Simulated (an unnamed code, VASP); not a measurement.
# One calculation of Al, two programs

INCAR

```
SYSTEM = Al
PREC = Accurate
ENCUT = 520
EDIFF = 1E-6
ISMEAR = 1
SIGMA = 0.1
LREAL = .False.
LASPH = .True.
NELM = 100
ALGO = Normal
ISIF = 2
LWAVE = .False.
LCHARG = .True.
LDIPOL = .True.
IDIPOL = 3
DIPOL = 0.5 0.5 0.500
GGA = PS
LELF = .True.
LVHAR = .True.
LVACPOTAV = .True.
NBANDS = 32
```

File KPOINTS:

```
Automatic mesh
0
Gamma
  8 12 1
  0 0 0
```

File POSCAR:

```
Al
1.0
    4.0144529650      0.0000000000      0.0000000000
    0.0000000000      2.8386469140      0.0000000000
    0.0000000000      0.0000000000     33.0318814840
Al
13
Direct
    0.0000000000      0.0000000000      0.2421902611
    0.5000000000      0.5000000000      0.2851585509
    0.0000000000      0.0000000000      0.3281268407
    0.5000000000      0.5000000000      0.3710951305
    0.0000000000      0.0000000000      0.4140634204
    0.5000000000      0.5000000000      0.4570317102
    0.0000000000      0.0000000000      0.5000000000
    0.5000000000      0.5000000000      0.5429682898
    0.0000000000      0.0000000000      0.5859365796
    0.5000000000      0.5000000000      0.6289048695
    0.0000000000      0.0000000000      0.6718731593
    0.5000000000      0.5000000000      0.7148414491
    0.0000000000      0.0000000000      0.7578097389
```

Input for the unnamed code:

```yaml
crystal:
  lattice:
    - [4.014452965, 0.0, 0.0]
    - [0.0, 2.838646914, 0.0]
    - [0.0, 0.0, 33.031881484]
  atoms:
    - { symbol: Al, position: [0.0, 0.0, 0.2421902611] }
    - { symbol: Al, position: [0.5, 0.5, 0.2851585509] }
    - { symbol: Al, position: [0.0, 0.0, 0.3281268407] }
    - { symbol: Al, position: [0.5, 0.5, 0.3710951305] }
    - { symbol: Al, position: [0.0, 0.0, 0.4140634204] }
    - { symbol: Al, position: [0.5, 0.5, 0.4570317102] }
    - { symbol: Al, position: [0.0, 0.0, 0.5] }
    - { symbol: Al, position: [0.5, 0.5, 0.5429682898] }
    - { symbol: Al, position: [0.0, 0.0, 0.5859365796] }
    - { symbol: Al, position: [0.5, 0.5, 0.6289048695] }
    - { symbol: Al, position: [0.0, 0.0, 0.6718731593] }
    - { symbol: Al, position: [0.5, 0.5, 0.7148414491] }
    - { symbol: Al, position: [0.0, 0.0, 0.7578097389] }
kpoints:
  mp_grid: { grid: [8, 12, 1] }
scf:
  occupations: { method: cold, width: 0.1 }
hamiltonian:
  xc: pbesol
  pseudopotentials: { kind: paw, paw: { folder: soft_1 } }
output:
  forces: true
  stress: false
  populations: false
efield:
  axis: 3
  dipole_correction: true
```

Alike in both runs: task single point; functional PBEsol; k mesh 8 × 12 × 1; no spin polarisation.

```csv
,VASP,unnamed code
version,VASP 6.6.1,unnamed code
potentials or method,"VASP PAW PBE potentials, release 64 (Al)","plane-wave PAW, scalar-relativistic"
plane-wave cutoff (eV),520,420
occupations,"methfessel-paxton of order 1, width 0.1 eV","cold, width 0.1 eV"
valence electrons in the cell,39,39
```

|  | VASP | unnamed code | unnamed code less VASP |
| --- | --- | --- | --- |
| rms of the force components (eV/Å) | 0.071 | 0.071 | +0.0001 |
| work function, face that differs most (eV) | 4.18 | 4.18 | -0.008 |

VASP's potentials were made for PBE, not for PBEsol, and the unnamed code warns of the same on its side. Atom by atom the forces differ by 0.003 eV/Å (rms over components).

How long it took:

|  | unnamed code | VASP |
| --- | --- | --- |
| wall time | 15 s | not given |
| run on | 2 threads | 1 core |
| processor | Intel Xeon at 2.3 GHz | virtual AMD Turin |
| launch command | `dft run input.yaml --threads 2 --pin off --max-ram 4096MiB --backend cpu --events-out ev --progress --plain --runs-dir out` | `mpirun -np 1 vasp_std > vasp.out` |

Each time is that of a single run on a host shared with other jobs, which can slow it. A run may also have computed things that aren't shown. The unnamed code was a development build. These times show the scale of the cost.
